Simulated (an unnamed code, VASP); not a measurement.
**Mn in VASP and in the unnamed code**

```
Mn
1.0
     2.86429    0.00000    0.00000
     0.00000    2.86429    0.00000
     0.00000    0.00000    2.86429
Mn
2
Direct
  0.00000 0.00000 0.00000
  0.50000 0.50000 0.50000
```

Alike in both runs: task relaxation of cell and atoms; functional PBE; k mesh 11 × 11 × 11; occupations fermi-dirac, width 0.05 eV; collinear spin.

|  | VASP | unnamed code |
| --- | --- | --- |
| version | VASP 6.6.1 | unnamed code |
| potentials or method | VASP PAW PBE potentials, release 64 (Mn_pv) | plane waves (420 eV) with PAW, scalar-relativistic |
| plane-wave cutoff (eV) | 600 | 420 |
| valence electrons in the cell | 26 | 30 |

```tsv
	VASP	unnamed code	unnamed code less VASP
net moment per atom (μB)	0.00	0.00	0.000
size of the moment on the site where the two differ most (μB)	2.19	0.00	-2.186
relaxed volume (Å³/atom)	11.92	10.78	-1.145
relaxed length of the cell vector where the two differ most in proportion (Å)	2.878	2.783	-0.0953
```

Site moments also hang on the region over which each program counts them. VASP's potentials hold 26 valence electrons a cell and the unnamed code's 30, so a difference there can come from the potentials and not from the codes. The unnamed code's warnings: seeded moment not kept.

Time and hardware:

- unnamed code: 29 s of wall time on 1 thread of an Intel Xeon Platinum 8259CL (Skylake/Cascade Lake), started by `dft run input.yaml --threads 1 --pin off --max-ram 3584MiB --backend cpu --events-out ev --progress --plain --runs-dir out`.

Each time is that of a single run on a host shared with other jobs, which can slow it. The unnamed code's time covers its whole relaxation, of 7 steps. The unnamed code was a development build.
